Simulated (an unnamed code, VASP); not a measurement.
## One calculation of Al4NiPd3, two programs

The input INCAR:

```
SYSTEM = Al4NiPd3
  PREC = Accurate
  ENCUT = 600
  EDIFF = 1E-7
  ISMEAR = 0
  SIGMA = 0.1
  LREAL = .False.
  LASPH = .True.
  NELM = 120
  ALGO = Normal
  ISIF = 3
  LWAVE = .False.
  LCHARG = .False.
  GGA = PE
  IBRION = 2
  NSW = 100
  EDIFFG = -0.01
  GGA_COMPAT = .False.
  NELMIN = 4
```

The input KPOINTS:

```
regular mesh
0
Gamma
  10 10 6
  0 0 0
```

POSCAR

```
Al4NiPd3
1.0
    4.2857394114      0.0000000000      0.0000000000
    0.0000000000      4.2857394114      0.0000000000
    0.0000000000      0.0000000000      6.0955167202
Al Ni Pd
4 1 3
Direct
    0.5000000000      0.0000000000      0.7601626316
    0.0000000000      0.5000000000      0.7601626316
    0.5000000000      0.0000000000      0.2398373684
    0.0000000000      0.5000000000      0.2398373684
    0.5000000000      0.5000000000      0.0000000000
    0.0000000000      0.0000000000      0.0000000000
    0.0000000000      0.0000000000      0.5000000000
    0.5000000000      0.5000000000      0.5000000000
```

Input for the unnamed code:

```yaml
crystal:
  lattice:
    - [4.2857394114, 0.0, 0.0]
    - [0.0, 4.2857394114, 0.0]
    - [0.0, 0.0, 6.0955167202]
  atoms:
    - { symbol: Al, position: [0.5, 0.0, 0.7601626316] }
    - { symbol: Al, position: [0.0, 0.5, 0.7601626316] }
    - { symbol: Al, position: [0.5, 0.0, 0.2398373684] }
    - { symbol: Al, position: [0.0, 0.5, 0.2398373684] }
    - { symbol: Ni, position: [0.5, 0.5, 0.0] }
    - { symbol: Pd, position: [0.0, 0.0, 0.0] }
    - { symbol: Pd, position: [0.0, 0.0, 0.5] }
    - { symbol: Pd, position: [0.5, 0.5, 0.5] }
basis:
  ecutwfc: 420
kpoints:
  mp_grid: { grid: [10, 10, 6] }
hamiltonian:
  xc: pbe
scf:
  occupations: { method: gaussian, width: 0.1 }
output:
  forces: true
  stress: true
  eigenvalues: true
relax:
  adjacent_minimum: "off"
  f_tol: 0.01
  max_steps: 80
  cell: { stress_tol: 0.05 }
```

Alike in both runs: task relaxation of cell and atoms; functional PBE; k mesh 10 × 10 × 6; occupations gaussian, width 0.1 eV; no spin polarisation.

|  | VASP | unnamed code |
| --- | --- | --- |
| version | VASP 6.6.1 | unnamed code |
| potentials or method | VASP PAW PBE potentials, release 64 (Al, Ni, Pd) | scalar-relativistic, plane waves, PAW |
| plane-wave cutoff (eV) | 600 | 420 |
| valence electrons in the cell | 52 | 84 |

|  | VASP | unnamed code | unnamed code less VASP |
| --- | --- | --- | --- |
| gap on the k mesh at the Fermi level, each at its own relaxed structure (eV) | none | none | - |
| relaxed volume (Å³/atom) | 13.99 | 13.99 | 0.000 |
| relaxed length of the cell vector where the two differ most in proportion (Å) | 6.111 | 6.119 | +0.0083 |

A gap of «none» marks a metal or a gap that the smearing closes. VASP's potentials hold 52 valence electrons a cell and the unnamed code's 84, so a difference there can come from the potentials and not from the codes.

Run times:

|  | unnamed code | VASP |
| --- | --- | --- |
| wall time | 221 s | not given |
| run on | 1 thread | 1 core |
| processor | AMD EPYC 7571 | virtual AMD Turin |
| launch command | `dft run input.yaml --threads 1 --pin off --max-ram 2560MiB --backend cpu --events-out ev --progress --plain --runs-dir out` | `mpirun -np 1 vasp_std > vasp.out` |

Each run was timed once on a shared host, so it is rough. The unnamed code's time covers its whole relaxation, of 4 steps. The unnamed code was a development build.
